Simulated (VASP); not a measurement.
# Mg3Te (I4/mmm) in VASP: notebook

The runs below take Mg3Te through single point, with PBE.

Program: VASP 6.6.1. These are calculated values, not measurements. Logs are shortened: lines on timing, memory, paths and dates and some standing lists are left out, and cuts for length are marked.

## 1. The cell of the first run

It takes space group I4/mmm (No. 139, tetragonal). The conventional cell has a = 4.356 Å, b = 4.356 Å, c = 10.122 Å, α = 90.00°, β = 90.00°, γ = 90.00°. Within 4.1 Å of Mg (site symmetry 4/mmm) lie 4 Te at 3.08 Å and 8 Mg at 3.34 Å. Mg (site symmetry -4m2) has 8 Mg at 3.08 to 3.34 Å and 4 Te at 3.34 Å within 4.1 Å. Within 4.1 Å of Te (site symmetry 4/mmm) lie 12 Mg at 3.08 to 3.34 Å.

## 2. Single point, PBE (strained)

The input, INCAR:

```
SYSTEM = Mg3Te
PREC = Accurate ; ENCUT = 520
EDIFF = 1E-6 ; ISMEAR = 0
SIGMA = 0.1 ; LREAL = .False.
LASPH = .True. ; NELM = 80
ALGO = Fast ; ISIF = 2
LWAVE = .False. ; LCHARG = .True.
GGA = PE ; LELF = .True.
LVHAR = .True. ; NBANDS = 14
```

The input, KPOINTS:

```
Automatic mesh
0
Gamma
  14 14 14
  0 0 0
```

The input, POSCAR:

```
Mg3Te
1.0
   -2.1780824160      2.1780824160      5.0611517528
    2.1780824160     -2.1780824160      5.0611517528
    2.1780824160      2.1780824160     -5.0611517528
Mg Te
3 1
Direct
    0.5000000000      0.5000000000      0.0000000000
    0.7500000000      0.2500000000      0.5000000000
    0.2500000000      0.7500000000      0.5000000000
    0.0000000000      0.0000000000      0.0000000000
```

Potentials or basis: VASP PAW PBE potentials, release 64 (Mg, Te).

Command:

```bash
> cat potpaw_PBE.64/Mg/POTCAR potpaw_PBE.64/Te/POTCAR > POTCAR
> mpirun -np 1 vasp_std > vasp.out
```

OUTCAR:

```text
SYSTEM = Mg3Te
   PREC = Accurate
   ENCUT = 520
   EDIFF = 1E-6
   ISMEAR = 0
   LREAL = .False.
   LASPH = .True.
   NELM = 80
   ISIF = 2
   GGA = PE

 ion  position               nearest neighbor table
   1  0.500  0.500  0.000-   4 3.08   4 3.08   4 3.08   4 3.08   3 3.34   3 3.34   2 3.34   2 3.34
                             3 3.34   2 3.34   3 3.34   2 3.34
   2  0.750  0.250  0.500-   3 3.08   3 3.08   3 3.08   3 3.08   1 3.34   1 3.34   4 3.34   4 3.34
                             4 3.34   1 3.34   4 3.34   1 3.34
   3  0.250  0.750  0.500-   2 3.08   2 3.08   2 3.08   2 3.08   4 3.34   4 3.34   1 3.34   1 3.34
                             4 3.34   1 3.34   4 3.34   1 3.34
   4  0.000  0.000  0.000-   1 3.08   1 3.08   1 3.08   1 3.08   2 3.34   2 3.34   3 3.34   3 3.34
                             3 3.34   2 3.34   3 3.34   2 3.34

  LATTYP: Found a body centered tetragonal cell.
 ALAT       =     4.3561648320
 C/A-ratio  =     2.3236732070

  Lattice vectors:

 A1 = (  -2.1780824160,   2.1780824160,   5.0611517528)
 A2 = (   2.1780824160,  -2.1780824160,   5.0611517528)
 A3 = (   2.1780824160,   2.1780824160,  -5.0611517528)

Analysis of symmetry for initial positions (statically):
=====================================================================
 Subroutine PRICEL returns:
 Original cell was already a primitive cell.

 Routine SETGRP: Setting up the symmetry group for a
 body centered tetragonal supercell.

 Subroutine GETGRP returns: Found 16 space group operations
 (whereof 16 operations were pure point group operations)
 out of a pool of 16 trial point group operations.

The static configuration has the point symmetry D_4h.

Analysis of symmetry for dynamics (positions and initial velocities):
=====================================================================
 Subroutine PRICEL returns:
 Original cell was already a primitive cell.

 Routine SETGRP: Setting up the symmetry group for a
 body centered tetragonal supercell.

 Subroutine GETGRP returns: Found 16 space group operations
 (whereof 16 operations were pure point group operations)
 out of a pool of 16 trial point group operations.

The dynamic configuration has the point symmetry D_4h.

 Subroutine INISYM returns: Found 16 space group operations
 (whereof 16 operations are pure point group operations),
 and found     1 'primitive' translations

----------------------------------------------------------------------------------------

                                     Primitive cell

  volume of cell :      96.0413

  direct lattice vectors                    reciprocal lattice vectors
    -2.178082416  2.178082416  5.061151753     0.000000000  0.229559725  0.098791742
     2.178082416 -2.178082416  5.061151753     0.229559725  0.000000000  0.098791742
     2.178082416  2.178082416 -5.061151753     0.229559725  0.229559725  0.000000000

  length of vectors
     5.924807430  5.924807430  5.924807430     0.249914937  0.249914937  0.324646476

  position of ions in fractional coordinates (direct lattice)
     0.500000000  0.500000000  0.000000000
     0.750000000  0.250000000  0.500000000
     0.250000000  0.750000000  0.500000000
     0.000000000  0.000000000  0.000000000

  ion indices of the primitive-cell ions
   primitive index   ion index
                 1           1
                 2           2
                 3           3
                 4           4

----------------------------------------------------------------------------------------

 KPOINTS: Automatic mesh

Automatic generation of k-mesh.
 Grid dimensions read from file:
 generate k-points for:   14   14   14

 Generating k-lattice:

  Cartesian coordinates                     Fractional coordinates (reciprocal lattice)
     0.000000000  0.016397123  0.007056553     0.071428571 -0.000000000  0.000000000
     0.016397123  0.000000000  0.007056553    -0.000000000  0.071428571  0.000000000
     0.016397123  0.016397123  0.000000000     0.000000000  0.000000000  0.071428571

  Length of vectors
     0.017851067  0.017851067  0.023189034

  Shift w.r.t. Gamma in fractional coordinates (k-lattice)
     0.000000000  0.000000000  0.000000000

 Subroutine IBZKPT returns following result:
 ===========================================

 Found    244 irreducible k-points:

 Following reciprocal coordinates:
            Coordinates               Weight
  0.000000  0.000000  0.000000      1.000000
  0.071429  0.000000  0.000000      8.000000
  0.142857  0.000000  0.000000      8.000000
  0.214286  0.000000 -0.000000      8.000000
  0.285714  0.000000 -0.000000      8.000000
  0.357143  0.000000 -0.000000      8.000000
[... 16 lines left out ...]
  0.214286  0.142857 -0.000000     16.000000
  0.285714  0.142857  0.000000     16.000000
 [... further k-points ...]
   k-points           NKPTS =    244   k-points in BZ     NKDIM =    244   number of bands    NBANDS=     14
   number of dos      NEDOS =    301   number of ions     NIONS =      4
   total plane-waves  NPLWV = 110592
   dimension x,y,z NGX =    48 NGY =   48 NGZ =   48
   dimension x,y,z NGXF=    96 NGYF=   96 NGZF=   96
   ions per type =               3   1
   NGX,Y,Z   is equivalent  to a cutoff of  13.47, 13.47, 13.47 a.u.
   NGXF,Y,Z  is equivalent  to a cutoff of  26.94, 26.94, 26.94 a.u.
 SYSTEM =  Mg3Te
   PREC   = accura    normal or accurate (medium, high low for compatibility)
   ISTART =      0    job   : 0-new  1-cont  2-samecut
   ICHARG =      2    charge: 1-file 2-atom 10-const
   ISPIN  =      1    spin polarized calculation?
   LNONCOLLINEAR =      F non collinear calculations
   LSORBIT =      F    spin-orbit coupling
   LASPH  =      T    aspherical Exc in radial PAW
   ENCUT  =  520.0 eV  38.22 Ry    6.18 a.u.  11.02 11.02 11.02*2*pi/ulx,y,z
   NELM   =     80;   NELMIN=  2; NELMDL= -5     # of ELM steps
   EDIFF  = 0.1E-05   stopping-criterion for ELM
   LREAL  =      F    real-space projection
   EDIFFG = 0.1E-04   stopping-criterion for IOM
   NSW    =      0    number of steps for IOM
   IBRION =     -1    ionic relax: 0-MD 1-quasi-New 2-CG
   NFREE  =      0    steps in history (QN), initial steepest desc. (CG)
   ISIF   =      2    stress and relaxation
   ISYM   =      2    0-nonsym 1-usesym 2-fastsym
   POTIM  = 0.5000    time-step for ionic-motion
   TEBEG  =    0.0;   TEEND  =   0.0 temperature during run
   PSTRESS=    0.0 pullay stress
   NELECT =      12.0000    total number of electrons
   NUPDOWN=      -1.0000    fix difference up-down
   EMIN   =  10.00;   EMAX   =-10.00  energy-range for DOS
   EFERMI =   0.00;   METHOD = LEGACY
   ISMEAR =     0;   SIGMA  =   0.10  broadening in eV -4-tet -1-fermi 0-gaus
   EFERMI_NEDOS =   21; number of points for ismear=-14 and -15
   IALGO  =     68    algorithm
   IMIX   =      4    mixing-type and parameters
     AMIX     =   0.40;   BMIX     =  1.00
     AMIX_MAG =   1.60;   BMIX_MAG =  1.00
  volume/ion in A,a.u.               =      24.01       162.03
  Fermi-wavevector in a.u.,A,eV,Ry     =   0.818432  1.546612  9.113603  0.669831
  Thomas-Fermi vector in A             =   1.929058
   LORBIT       =      0    0 simple, 1 ext, 2 COOP (PROOUT), +10 PAW based schemes
   GGA     = PE    functional components
   LHFCALC =     F    Hartree Fock is set to
   AEXX    =    0.0000 exact exchange contribution
   IVDW    =     0    specifies the selected vdW correction
   LEPSILON=     F    determine dielectric tensor
   LRPA    =     F    only Hartree local field effects (RPA)
 non-spin polarized calculation
 RMM-DIIS sequential band-by-band and
 Gauss-broadening in eV      SIGMA  =   0.10
  energy-cutoff  :      520.00
  volume of cell :       96.04
 maximum number of plane-waves:      2611
 NGX is ok and might be reduce to    48

 number of electron      12.0000000 magnetization

 Free energy of the ion-electron system (eV)
  ---------------------------------------------------
  ext. energy  EPLUGINS =         0.00000000
  ---------------------------------------------------
  free energy    TOTEN  =        -8.29902146 eV

  energy without entropy =       -8.28941688  energy(sigma->0) =       -8.29421917

 E-fermi :   4.6392     XC(G=0):  -8.9658

 val. band max:        4.6374505093   @ k =   0.4286   0.2143   0.0714
 cond. band min:       4.6399919667   @ k =  -0.2143  -0.2857   0.0714
 fundamental gap:      0.0025414575
 Fermi energy:         4.6392018770

 k-point     1 :       0.0000    0.0000    0.0000
  band No.  band energies     occupation
      1      -7.6391      2.00000
      2       0.4776      2.00000
      3       0.5556      2.00000
      4       1.8891      2.00000
      5       1.8891      2.00000
      6       4.9457      0.00001
      7       5.6599      0.00000
      8       5.9721      0.00000
      9       5.9721      0.00000
     10       6.2200      0.00000
     11       7.9127      0.00000
     12      10.6023      0.00000
     13      10.6023      0.00000
     14      10.8443      0.00000

 k-point     2 :       0.0714    0.0000    0.0000
  band No.  band energies     occupation
      1      -7.6184      2.00000
      2       0.2025      2.00000
      3       0.7633      2.00000
      4       1.8296      2.00000
      5       1.9048      2.00000
      6       4.9376      0.00002
      7       5.2250      0.00000
      8       6.0238      0.00000
      9       6.3512      0.00000
     10       6.4131      0.00000
     11       8.2541      0.00000
     12       9.7998      0.00000
     13      10.3304      0.00000
     14      11.7157      0.00000
[... 343 lines left out ...]
      1      -7.3799      2.00000
      2      -0.6693      2.00000
      3       0.5065      2.00000
      4       1.1409      2.00000
      5       2.7713      2.00000
      6       4.3230      1.99999
      7       5.1460      0.00000
      8       6.5501      0.00000
      9       6.9747      0.00000
     10       7.8280      0.00000
     11       8.7366      0.00000
     12       9.7943      0.00000
     13      10.5468      0.00000
     14      11.1931      0.00000

 k-point    24 :       0.2857    0.1429    0.0000
  band No.  band energies     occupation
      1      -7.2773      2.00000
      2      -0.8773      2.00000
      3       0.2228      2.00000
      4       1.2153      2.00000
      5       2.7005      2.00000
      6       4.4268      1.99733
      7       5.3147      0.00000
      8       6.5443      0.00000
      9       6.9122      0.00000
     10       8.3078      0.00000
     11       8.6649      0.00000
     12       9.6402      0.00000
     13      10.0658      0.00000
     14      10.9025      0.00000

 [... further k-points ...]

------------------------ aborting loop because EDIFF is reached ----------------------------------------

  FORCE on cell =-STRESS in cart. coord.  units (eV):
  Direction    XX          YY          ZZ          XY          YZ          ZX
  --------------------------------------------------------------------------------------
  -------------------------------------------------------------------------------------
  Total       -0.1387545     -0.1387545      0.3234495      0.0000000     -0.0000000      0.0000000
  in kB       -2.3147272     -2.3147272      5.3958406      0.0000000     -0.0000000      0.0000000
  external PRESSURE =       0.2554621 kB  Pullay stress =       0.0000000 kB

 VOLUME and BASIS-vectors are now :
 -----------------------------------------------------------------------------
  energy-cutoff  :      520.00
  volume of cell :       96.04
      direct lattice vectors                 reciprocal lattice vectors
    -2.178082416  2.178082416  5.061151753     0.000000000  0.229559725  0.098791742
     2.178082416 -2.178082416  5.061151753     0.229559725  0.000000000  0.098791742
     2.178082416  2.178082416 -5.061151753     0.229559725  0.229559725  0.000000000

 POSITION                                       TOTAL-FORCE (eV/Angst)
 -----------------------------------------------------------------------------------
      0.00000      0.00000      5.06115        -0.000000     -0.000000     -0.000000
      0.00000      2.17808      2.53058         0.000000     -0.000000      0.000000
      2.17808      0.00000      2.53058        -0.000000      0.000000     -0.000000
      0.00000      0.00000      0.00000        -0.000000     -0.000000     -0.000000
 -----------------------------------------------------------------------------------
    total drift:                                0.000000     -0.000000     -0.000000

  FREE ENERGIE OF THE ION-ELECTRON SYSTEM (eV)
  ---------------------------------------------------
  free  energy   TOTEN  =        -8.2990214599 eV

  energy  without entropy=       -8.2894168822  energy(sigma->0) =       -8.29421917
```

Run time: 3.5 min. Hardware: 1 thread of Intel Xeon 6975P-C (Granite Rapids), shared host; peak memory 0.57 GiB.

Results:

* Free energy: -8.2990 eV
* Pressure: 0.0 GPa
* Band gap on the k mesh: zero (bands 6 and 7 overlap by 1.96 eV)

Stress tensor (GPa, compression positive):
```
-0.23  0.00  0.00
 0.00 -0.23  0.00
 0.00  0.00  0.54
```

Caveat: the cell differs from its parent crystal (strained); spin-orbit coupling is left out, which moves the levels of the heavy elements.

## 3. Single point, PBE (strained)

The input, INCAR:

```
ALGO = Fast ; EDIFF = 1E-6
ENCUT = 520 ; GGA = PE
ISIF = 2 ; ISMEAR = 0
LASPH = T ; LCHARG = F
LREAL = F ; LWAVE = F
NBANDS = 14 ; NELM = 80
PREC = Accurate ; SIGMA = 0.1
```

The input, KPOINTS:

```
k-points
0
Gamma
  14 14 14
```

The input, POSCAR:

```
Mg3Te
1.0
   -2.0975141184      2.0975141184      5.4961118147
    2.0975141184     -2.0975141184      5.4961118147
    2.0975141184      2.0975141184     -5.4961118147
Mg Te
3 1
Direct
    0.5000000000      0.5000000000      0.0000000000
    0.7500000000      0.2500000000      0.5000000000
    0.2500000000      0.7500000000      0.5000000000
    0.0000000000      0.0000000000      0.0000000000
```

Potentials or basis: VASP PAW PBE potentials, release 64 (Mg, Te).

Command:

```bash
> cat potpaw_PBE.64/Mg/POTCAR potpaw_PBE.64/Te/POTCAR > POTCAR
> mpirun -np 1 vasp_std > vasp.out
```

Run time: 3.4 min. Hardware: 1 thread of Intel Xeon 6975P-C (Granite Rapids), shared host; peak memory 0.57 GiB.

It converged, with:

| Quantity | Value |
| --- | --- |
| Free energy | -8.3010 eV |
| Pressure | 0.6 GPa |
| Band gap on the k mesh | zero (bands 6 and 7 overlap by 1.72 eV) |

Stress tensor (GPa, compression positive):
```
0.78 0.00 0.00
0.00 0.78 0.00
0.00 0.00 0.24
```

Levels at points of the mesh, in eV from the Fermi level:
```
           k point  band 3  band 4  band 5  band 6  band 7  band 8  band 9  band 10
(0.00, 0.00, 0.00)   -4.29   -2.50   -2.50    0.33    1.42    1.81    1.81     1.96
(0.50, 0.00, 0.00)   -4.24   -3.11   -1.99   -0.12    0.98    2.48    2.61     3.27
(0.50, 0.50, 0.00)   -4.81   -3.41   -2.46   -1.41   -0.23    0.72    0.84     1.57
(0.50, 0.50, 0.50)   -2.65   -2.65   -1.26    0.08    1.44    2.88    3.23     3.23
```

Caveat: the cell differs from its parent crystal (strained); spin-orbit coupling is left out, which moves the levels of the heavy elements.

## 4. Single point, PBE (strained)

The input, INCAR:

```
SYSTEM = Mg3Te
PREC = Accurate
ENCUT = 520
EDIFF = 1E-6
ISMEAR = 0
SIGMA = 0.1
LREAL = .False.
LASPH = .True.
NELM = 60
ALGO = Fast
ISIF = 2
LWAVE = .False.
LCHARG = .True.
GGA = PE
LELF = .True.
LVHAR = .True.
NBANDS = 14
```

The input, KPOINTS:

```
Automatic mesh
0
Gamma
  14 14 14
  0 0 0
```

The input, POSCAR:

```
Mg3Te
1.0
   -2.2568750448      2.2568750448      5.0972311458
    2.2568750448     -2.2568750448      5.0972311458
    2.2568750448      2.2568750448     -5.0972311458
Mg Te
3 1
Direct
    0.5000000000      0.5000000000      0.0000000000
    0.7500000000      0.2500000000      0.5000000000
    0.2500000000      0.7500000000      0.5000000000
    0.0000000000      0.0000000000      0.0000000000
```

Command:

```bash
> cat potpaw_PBE.64/Mg/POTCAR potpaw_PBE.64/Te/POTCAR > POTCAR
> mpirun -np 1 vasp_std > vasp.out
```

Wall time 3.3 min (1 thread of Intel Xeon 6975P-C (Granite Rapids), shared host); peak memory 0.59 GiB.

Results (log left out):

| Quantity | Value |
| --- | --- |
| Free energy | -8.2207 eV |
| Pressure | -2.5 GPa |
| Band gap on the k mesh | zero (bands 6 and 7 overlap by 1.77 eV) |

Stress tensor (GPa, compression positive):
```
-2.95  0.00  0.00
 0.00 -2.95  0.00
 0.00  0.00 -1.74
```

Levels at points of the mesh, in eV from the Fermi level:
```csv
k point,band 4,band 5,band 6,band 7,band 8,band 9
"(0.00, 0.00, 0.00)",-2.61,-2.61,0.29,1.00,1.27,1.27
"(0.50, 0.00, 0.00)",-2.84,-2.28,0.59,0.72,1.84,2.35
"(0.50, 0.50, 0.00)",-3.53,-2.58,-1.61,0.09,1.16,1.51
"(0.50, 0.50, 0.50)",-2.88,-1.84,0.72,0.76,3.08,3.08
```

Caveat: the cell differs from its parent crystal (strained); spin-orbit coupling is left out, which moves the levels of the heavy elements.

## 5. The runs side by side

```csv
cell,gap on the mesh (eV),pressure (GPa)
"a = 5.925 Å, angles 136.9, 136.9, 62.7°, 4 atoms",none,0.0
"a = 6.246 Å, angles 140.8, 140.8, 56.7°, 4 atoms",none,0.6
"a = 6.014 Å, angles 135.9, 135.9, 64.1°, 4 atoms",none,-2.5
```

Alike in all rows: task single point; level PBE; potentials or basis VASP PAW PBE potentials, release 64 (Mg, Te); no spin polarisation; k mesh 14 × 14 × 14; cutoff (eV) 520; smearing gaussian 0.1 eV.

Caveats: spin-orbit coupling is left out, which moves the levels of the heavy elements.

Total energies depend on the potentials used, so only differences within one code and one set of settings carry meaning.
